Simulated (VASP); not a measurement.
Here is a VASP 6.6.1 calculation.

INCAR

```
PREC     = Accurate       # precision mode
ENCUT    = 600            # plane-wave cutoff, eV
EDIFF    = 1E-7           # SCF threshold, eV
ISMEAR   = 0              # smearing method
SIGMA    = 0.1            # smearing width, eV
LREAL    = F              # projectors in reciprocal space
LASPH    = T              # aspherical terms in the spheres
NELM     = 100            # most SCF steps
ALGO     = Fast           # electronic algorithm
ISIF     = 3              # what is computed and relaxed
LWAVE    = F              # write WAVECAR
LCHARG   = F              # write CHGCAR
GGA      = PS             # functional
IBRION   = 2              # ionic algorithm
NSW      = 100            # ionic steps
EDIFFG   = -0.005         # ionic threshold
```

File KPOINTS:

```
regular mesh
0
Gamma
  20 20 20
```

File POSCAR:

```
Cr
1.0
    0.0000000000      1.7890535127      1.7890535127
    1.7890535127      0.0000000000      1.7890535127
    1.7890535127      1.7890535127      0.0000000000
Cr
1
Direct
    0.0000000000      0.0000000000      0.0000000000
```

Potentials or basis: VASP PAW PBE potentials, release 64 (Cr_pv).

The run is started by

```bash
$ cat potpaw_PBE.64/Cr_pv/POTCAR > POTCAR
$ mpirun -np 1 vasp_std > vasp.out
```

(1) What does it give for the space group after relaxing (to 0.05 Å)?

(2) Estimate the relaxed volume.

Results:

(1) Fm-3m (No. 225).

(2) 11.43 Å³/atom.

Caveat: the PAW data sets were made with another functional, which shifts forces and pressure a little; the run has no spin polarisation.

The PBEsol cell relaxation behind this took 47 s (wall time) on one MPI rank of Intel Xeon Platinum 8375C (Ice Lake). The host was shared with other jobs, which can slow a run.
